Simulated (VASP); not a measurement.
# InSb in VASP: single point with PBE+D3(BJ)

Aim: the single point of InSb with PBE+D3(BJ).

Everything below comes from runs of VASP 6.6.1. Logs are shortened: lines on timing, memory, paths and dates and some standing lists are left out, and cuts for length are marked.

## (1) The cell of the first run

The cell holds a slab with vacuum, 4 atoms: a = 4.645 Å, b = 4.645 Å, c = 19.049 Å, α = 90.00°, β = 90.00°, γ = 120.00°.

## (2) Single point, PBE+D3(BJ) (layers slid over each other, then relaxed in part)

INCAR

```
  PREC = Accurate
  ENCUT = 400
  EDIFF = 1E-6
  ISMEAR = 0
  SIGMA = 0.05
  LREAL = False
  LASPH = True
  NELM = 120
  ALGO = Normal
  ISIF = 2
  LWAVE = False
  LCHARG = True
  LDIPOL = True
  IDIPOL = 3
  DIPOL = 0.5 0.5 0.355
  GGA = PE
  IVDW = 12
  LELF = True
  LVHAR = True
  LVACPOTAV = True
  NBANDS = 26
  GGA_COMPAT = False
  NELMDL = -8
```

KPOINTS

```
regular mesh
0
Gamma
  6 6 1
```

POSCAR

```
InSb
1.0
    4.6453220799      0.0000000000      0.0000000000
   -2.3226610400      4.0229669299      0.0000000000
    0.0000000000      0.0000000000     19.0491156800
In Sb
2 2
Direct
    0.3333333333      0.6666666667      0.2825916515
    0.3333333333      1.1666666667      0.4740348958
    0.6666666667      0.3333333334      0.2362314385
    0.6666666667      0.8333333334      0.4284031854
```

Potentials or basis: VASP PAW PBE potentials, release 64 (In_d, Sb).

Started as:

```sh
$ cat potpaw_PBE.64/In_d/POTCAR potpaw_PBE.64/Sb/POTCAR > POTCAR
$ mpirun -np 1 vasp_std > vasp.out
```

OUTCAR:

```text
PREC = Accurate
   ENCUT = 400
   EDIFF = 1E-6
   ISMEAR = 0
   LREAL = False
   LASPH = True
   NELM = 120
   ISIF = 2
   GGA = PE
   IVDW = 12
   NELMDL = -8
 IVDW          = 12

 ion  position               nearest neighbor table
   1  0.333  0.667  0.283-   3 2.82   3 2.82   3 2.82   4 3.08
   2  0.333  0.167  0.474-   4 2.82   4 2.82   4 2.82
   3  0.667  0.333  0.236-   1 2.82   1 2.82   1 2.82
   4  0.667  0.833  0.428-   2 2.82   2 2.82   2 2.82   1 3.08

  LATTYP: Found a hexagonal cell.
 ALAT       =     4.6453220799
 C/A-ratio  =     4.1007093485

  Lattice vectors:

 A1 = (   4.6453220799,   0.0000000000,   0.0000000000)
 A2 = (  -2.3226610400,   4.0229669299,   0.0000000000)
 A3 = (   0.0000000000,   0.0000000000,  19.0491156800)

Analysis of symmetry for initial positions (statically):
=====================================================================
 Subroutine PRICEL returns:
 Original cell was already a primitive cell.

 Routine SETGRP: Setting up the symmetry group for a
 hexagonal supercell.

 Subroutine GETGRP returns: Found  2 space group operations
 (whereof  2 operations were pure point group operations)
 out of a pool of 24 trial point group operations.

The static configuration has the point symmetry C_1h.

Analysis of symmetry for dynamics (positions and initial velocities):
=====================================================================
 Subroutine PRICEL returns:
 Original cell was already a primitive cell.

 Routine SETGRP: Setting up the symmetry group for a
 hexagonal supercell.

 Subroutine GETGRP returns: Found  2 space group operations
 (whereof  2 operations were pure point group operations)
 out of a pool of 24 trial point group operations.

The dynamic configuration has the point symmetry C_1h.

 Subroutine INISYM returns: Found  2 space group operations
 (whereof  2 operations are pure point group operations),
 and found     1 'primitive' translations

----------------------------------------------------------------------------------------

                                     Primitive cell

  volume of cell :     355.9894

  direct lattice vectors                    reciprocal lattice vectors
     4.645322080  0.000000000  0.000000000     0.215270326  0.124286381  0.000000000
    -2.322661040  4.022966930  0.000000000     0.000000000  0.248572762  0.000000000
     0.000000000  0.000000000 19.049115680     0.000000000  0.000000000  0.052495875

  length of vectors
     4.645322080  4.645322080 19.049115680     0.248572762  0.248572762  0.052495875

  position of ions in fractional coordinates (direct lattice)
     0.333333333  0.666666667  0.282591651
     0.333333333  0.166666667  0.474034896
     0.666666667  0.333333333  0.236231438
     0.666666667  0.833333333  0.428403185

  ion indices of the primitive-cell ions
   primitive index   ion index
                 1           1
                 2           2
                 3           3
                 4           4

----------------------------------------------------------------------------------------

 KPOINTS: regular mesh

Automatic generation of k-mesh.
 Grid dimensions read from file:
 generate k-points for:    6    6    1

 Generating k-lattice:

  Cartesian coordinates                     Fractional coordinates (reciprocal lattice)
     0.035878388  0.020714397  0.000000000     0.166666667  0.000000000  0.000000000
     0.000000000  0.041428794  0.000000000     0.000000000  0.166666667  0.000000000
     0.000000000  0.000000000  0.052495875     0.000000000  0.000000000  1.000000000

  Length of vectors
     0.041428794  0.041428794  0.052495875

  Shift w.r.t. Gamma in fractional coordinates (k-lattice)
     0.000000000  0.000000000  0.000000000

 Subroutine IBZKPT returns following result:
 ===========================================

 Found     13 irreducible k-points:

 Following reciprocal coordinates:
            Coordinates               Weight
  0.000000  0.000000  0.000000      1.000000
  0.166667 -0.000000  0.000000      2.000000
  0.000000  0.166667  0.000000      4.000000
  0.333333  0.000000  0.000000      2.000000
  0.000000  0.333333  0.000000      4.000000
  0.500000  0.000000  0.000000      1.000000
  0.000000  0.500000  0.000000      2.000000
  0.166667  0.166667  0.000000      4.000000
 -0.166667  0.333333  0.000000      2.000000
  0.333333  0.166667  0.000000      4.000000
 -0.166667  0.500000  0.000000      4.000000
  0.500000  0.333333  0.000000      4.000000
  0.333333  0.333333  0.000000      2.000000
   k-points           NKPTS =     13   k-points in BZ     NKDIM =     13   number of bands    NBANDS=     26
   number of dos      NEDOS =    301   number of ions     NIONS =      4
   total plane-waves  NPLWV = 113400
   dimension x,y,z NGX =    30 NGY =   30 NGZ =  126
   dimension x,y,z NGXF=    60 NGYF=   60 NGZF=  252
   ions per type =               2   2
   NGX,Y,Z   is equivalent  to a cutoff of  10.74, 10.74, 11.00 a.u.
   NGXF,Y,Z  is equivalent  to a cutoff of  21.47, 21.47, 21.99 a.u.
 SYSTEM =  unknown system
   PREC   = accura    normal or accurate (medium, high low for compatibility)
   ISTART =      0    job   : 0-new  1-cont  2-samecut
   ICHARG =      2    charge: 1-file 2-atom 10-const
   ISPIN  =      1    spin polarized calculation?
   LNONCOLLINEAR =      F non collinear calculations
   LSORBIT =      F    spin-orbit coupling
   LASPH  =      T    aspherical Exc in radial PAW
   ENCUT  =  400.0 eV  29.40 Ry    5.42 a.u.   7.58  7.58 31.06*2*pi/ulx,y,z
   NELM   =    120;   NELMIN=  2; NELMDL= -8     # of ELM steps
   EDIFF  = 0.1E-05   stopping-criterion for ELM
   LREAL  =      F    real-space projection
   EDIFFG = 0.1E-04   stopping-criterion for IOM
   NSW    =      0    number of steps for IOM
   IBRION =     -1    ionic relax: 0-MD 1-quasi-New 2-CG
   NFREE  =      0    steps in history (QN), initial steepest desc. (CG)
   ISIF   =      2    stress and relaxation
   ISYM   =      2    0-nonsym 1-usesym 2-fastsym
   POTIM  = 0.5000    time-step for ionic-motion
   TEBEG  =    0.0;   TEEND  =   0.0 temperature during run
   PSTRESS=    0.0 pullay stress
   NELECT =      36.0000    total number of electrons
   NUPDOWN=      -1.0000    fix difference up-down
   EMIN   =  10.00;   EMAX   =-10.00  energy-range for DOS
   EFERMI =   0.00;   METHOD = LEGACY
   ISMEAR =     0;   SIGMA  =   0.05  broadening in eV -4-tet -1-fermi 0-gaus
   EFERMI_NEDOS =   21; number of points for ismear=-14 and -15
   IALGO  =     38    algorithm
   IMIX   =      4    mixing-type and parameters
     AMIX     =   0.40;   BMIX     =  1.00
     AMIX_MAG =   1.60;   BMIX_MAG =  1.00
  volume/ion in A,a.u.               =      89.00       600.58
  Fermi-wavevector in a.u.,A,eV,Ry     =   0.762717  1.441326  7.915011  0.581737
  Thomas-Fermi vector in A             =   1.862240
   LORBIT       =      0    0 simple, 1 ext, 2 COOP (PROOUT), +10 PAW based schemes
   GGA     = PE    functional components
   LHFCALC =     F    Hartree Fock is set to
   AEXX    =    0.0000 exact exchange contribution
   IVDW    =    12    specifies the selected vdW correction
   LEPSILON=     F    determine dielectric tensor
   LRPA    =     F    only Hartree local field effects (RPA)
 non-spin polarized calculation
 Gauss-broadening in eV      SIGMA  =   0.05
  energy-cutoff  :      400.00
  volume of cell :      355.99
 maximum number of plane-waves:      6493
   NGX = 15   NGY = 15   NGZ = 63

 number of electron      36.0000003 magnetization

 dipolmoment           0.000000      0.000000     -0.136113 electrons x Angstroem

 Free energy of the ion-electron system (eV)
  ---------------------------------------------------
  ext. energy  EPLUGINS =         0.00000000
  ---------------------------------------------------
  free energy    TOTEN  =       -12.55909974 eV

  energy without entropy =      -12.55909974  energy(sigma->0) =      -12.55909974

 E-fermi :  -0.5591     XC(G=0):  -4.0286

 val. band max:       -0.7379647785   @ k =   0.0000   0.0000   0.0000
 cond. band min:      -0.3769019575   @ k =   0.0000   0.0000   0.0000
 fundamental gap:      0.3610628210
 Fermi energy:        -0.5590776555

 k-point     1 :       0.0000    0.0000    0.0000
  band No.  band energies     occupation
      1     -15.6414      2.00000
      2     -15.5938      2.00000
      3     -15.5924      2.00000
      4     -15.5267      2.00000
      5     -15.5137      2.00000
      6     -15.0709      2.00000
[... 18 lines left out ...]
     25       3.2158      0.00000
     26       3.2690      0.00000

 k-point     2 :       0.1667   -0.0000    0.0000
  band No.  band energies     occupation
      1     -15.6375      2.00000
      2     -15.5996      2.00000
      3     -15.5908      2.00000
      4     -15.5302      2.00000
      5     -15.5091      2.00000
      6     -15.0712      2.00000
[... 18 lines left out ...]
     25       3.3562      0.00000
     26       3.7796      0.00000

 k-point     3 :       0.0000    0.1667    0.0000
  band No.  band energies     occupation
      1     -15.6399      2.00000
      2     -15.5981      2.00000
      3     -15.5928      2.00000
      4     -15.5233      2.00000
      5     -15.5132      2.00000
      6     -15.0671      2.00000
[... 18 lines left out ...]
     25       3.3986      0.00000
     26       3.6587      0.00000

 k-point     4 :       0.3333    0.0000    0.0000
  band No.  band energies     occupation
      1     -15.6340      2.00000
      2     -15.6069      2.00000
      3     -15.5886      2.00000
      4     -15.5367      2.00000
      5     -15.4988      2.00000
      6     -15.0762      2.00000
[... 18 lines left out ...]
     25       4.3861      0.00000
     26       4.5864      0.00000

 k-point     5 :       0.0000    0.3333    0.0000
  band No.  band energies     occupation
      1     -15.6423      2.00000
      2     -15.6027      2.00000
      3     -15.5928      2.00000
      4     -15.5230      2.00000
      5     -15.5047      2.00000
      6     -15.0620      2.00000
[... 18 lines left out ...]
     25       4.2604      0.00000
     26       4.5236      0.00000

 k-point     6 :       0.5000    0.0000    0.0000
  band No.  band energies     occupation
      1     -15.6363      2.00000
      2     -15.6066      2.00000
      3     -15.5879      2.00000
      4     -15.5399      2.00000
      5     -15.4933      2.00000
      6     -15.0805      2.00000
[... 18 lines left out ...]
     25       4.8812      0.00000
     26       5.1767      0.00000

 k-point     7 :       0.0000    0.5000    0.0000
  band No.  band energies     occupation
      1     -15.6464      2.00000
      2     -15.6022      2.00000
      3     -15.5929      2.00000
      4     -15.5242      2.00000
      5     -15.4988      2.00000
      6     -15.0623      2.00000
[... 18 lines left out ...]
     25       4.5819      0.00000
     26       4.9392      0.00000

 k-point     8 :       0.1667    0.1667    0.0000
  band No.  band energies     occupation
      1     -15.6365      2.00000
      2     -15.6036      2.00000
      3     -15.5916      2.00000
      4     -15.5296      2.00000
      5     -15.5045      2.00000
      6     -15.0694      2.00000
[... 18 lines left out ...]
     25       3.7102      0.00000
     26       4.2762      0.00000

 k-point     9 :      -0.1667    0.3333    0.0000
  band No.  band energies     occupation
      1     -15.6406      2.00000
      2     -15.6037      2.00000
      3     -15.5926      2.00000
      4     -15.5194      2.00000
      5     -15.5097      2.00000
      6     -15.0596      2.00000
[... 18 lines left out ...]
     25       3.7273      0.00000
     26       4.0279      0.00000

 k-point    10 :       0.3333    0.1667    0.0000
  band No.  band energies     occupation
      1     -15.6362      2.00000
      2     -15.6058      2.00000
      3     -15.5909      2.00000
      4     -15.5345      2.00000
      5     -15.4969      2.00000
      6     -15.0746      2.00000
[... 18 lines left out ...]
     25       4.4323      0.00000
     26       4.9318      0.00000

 k-point    11 :      -0.1667    0.5000    0.0000
  band No.  band energies     occupation
      1     -15.6431      2.00000
      2     -15.6041      2.00000
      3     -15.5933      2.00000
      4     -15.5227      2.00000
      5     -15.5014      2.00000
      6     -15.0592      2.00000
[... 18 lines left out ...]
     25       4.4507      0.00000
     26       4.8430      0.00000

 k-point    12 :       0.5000    0.3333    0.0000
  band No.  band energies     occupation
      1     -15.6416      2.00000
      2     -15.6031      2.00000
      3     -15.5935      2.00000
      4     -15.5259      2.00000
      5     -15.5004      2.00000
      6     -15.0649      2.00000
[... 18 lines left out ...]
     25       4.3767      0.00000
     26       4.8120      0.00000

 k-point    13 :       0.3333    0.3333    0.0000
  band No.  band energies     occupation
      1     -15.6395      2.00000
      2     -15.6044      2.00000
      3     -15.5939      2.00000
      4     -15.5266      2.00000
      5     -15.4998      2.00000
      6     -15.0656      2.00000
[... 18 lines left out ...]
     25       4.5952      0.00000
     26       4.7373      0.00000

------------------------ aborting loop because EDIFF is reached ----------------------------------------

 Edisp (eV)   -0.90323

 E8    (eV) :    -0.4540

  FORCE on cell =-STRESS in cart. coord.  units (eV):
  Direction    XX          YY          ZZ          XY          YZ          ZX
  --------------------------------------------------------------------------------------
  -------------------------------------------------------------------------------------
  Total      -0.36875     0.14444    -0.04660    -0.44444    -0.24254    -0.42009
  in kB      -1.65962     0.65009    -0.20971    -2.00026    -1.09158    -1.89067
  external pressure =       -0.41 kB  Pullay stress =        0.00 kB

 VOLUME and BASIS-vectors are now :
 -----------------------------------------------------------------------------
  energy-cutoff  :      400.00
  volume of cell :      355.99
      direct lattice vectors                 reciprocal lattice vectors
     4.645322080  0.000000000  0.000000000     0.215270326  0.124286381  0.000000000
    -2.322661040  4.022966930  0.000000000     0.000000000  0.248572762  0.000000000
     0.000000000  0.000000000 19.049115680     0.000000000  0.000000000  0.052495875

 POSITION                                       TOTAL-FORCE (eV/Angst)
 -----------------------------------------------------------------------------------
     -0.00000      2.68198      5.38312        -0.034587     -0.019969      0.004158
      1.16133      0.67049      9.02995         0.142797      0.082444      0.004096
      2.32266      1.34099      4.50000         0.175009      0.101041     -0.003016
      1.16133      3.35247      8.16070        -0.283219     -0.163517     -0.005238
 -----------------------------------------------------------------------------------
    total drift:                                0.000584      0.000336     -0.003347

  FREE ENERGIE OF THE ION-ELECTRON SYSTEM (eV)
  ---------------------------------------------------
  free  energy   TOTEN  =       -13.4623320058 eV

  energy  without entropy=      -13.4623320014  energy(sigma->0) =      -13.46233200

 vacuum level on the upper side and lower side of the slab         2.932         4.250
```

It took 1.8 min on 1 thread of Intel Xeon 8481C, shared host; peak memory 0.37 GiB.

Results:

```yaml
Free_energy: -13.4623 eV
Largest_force: 0.327 eV/Å
Band_gap_on_the_k_mesh: 0.36 eV
Dispersion_energy_per_atom: -0.226 eV
```

Forces in eV/Å, atoms in the order of the input:
```
In  -0.035 -0.020  0.004
In   0.143  0.082  0.004
Sb   0.175  0.101 -0.003
Sb  -0.283 -0.164 -0.005
```

Levels at points of the mesh, in eV from the valence-band top:
```csv
k point,band 15,band 16,band 17,band 18,band 19,band 20,band 21,band 22
"(0.00, 0.00, 0.00)",-0.90,-0.85,-0.10,0.00,0.36,0.68,1.80,3.07
"(0.50, 0.00, 0.00)",-2.35,-2.06,-1.11,-0.42,0.39,1.36,1.68,2.58
"(0.00, 0.50, 0.00)",-2.06,-1.81,-1.16,-1.09,0.41,1.43,1.62,3.24
```

Caveat: the cell differs from its parent crystal (layers slid over each other, then relaxed in part); semilocal functionals underestimate gaps, and a narrow one can read as zero; spin-orbit coupling is left out, which moves the levels of the heavy elements.
